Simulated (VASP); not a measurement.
Here is a VASP 6.6.1 calculation.

The input INCAR:

```
SYSTEM = Ge
PREC = Accurate ; ENCUT = 500
EDIFF = 1E-6 ; ISMEAR = 0
SIGMA = 0.02 ; LREAL = .FALSE.
LASPH = .TRUE. ; NELM = 120
ALGO = Normal ; ISIF = 2
LWAVE = .FALSE. ; LCHARG = .TRUE.
GGA = PE ; LELF = .TRUE.
LVHAR = .TRUE. ; NBANDS = 21
GGA_COMPAT = .FALSE.
```

KPOINTS

```
regular mesh
0
G
  12 12 12
  0 0 0
```

The input POSCAR:

```
Ge
1.0
    0.0000000000      2.8267660112      2.8267660112
    2.8267660112      0.0000000000      2.8267660112
    2.8267660112      2.8267660112      0.0000000000
Ge
2
Direct
    0.0000000000      0.0000000000      0.0000000000
    0.2500000000      0.2500000000      0.2500000000
```

Potentials or basis: VASP PAW PBE potentials, release 64 (Ge_d).

Command:

```sh
$ cat potpaw_PBE.64/Ge_d/POTCAR > POTCAR
$ mpirun -np 1 vasp_std > vasp.out
```

Q: What does it give for the band gap on the k mesh?

A: 0.06 eV.

Q: Estimate the pressure.

A: 3.6 GPa.

Caveat: the cell stands under pressure. A k mesh can miss the band edges.

Cost: the PBE single point behind this (2 atoms in its input) took 72 s of wall time on one MPI rank of Intel Xeon (Emerald Rapids). The host was shared with other jobs, which can slow a run.
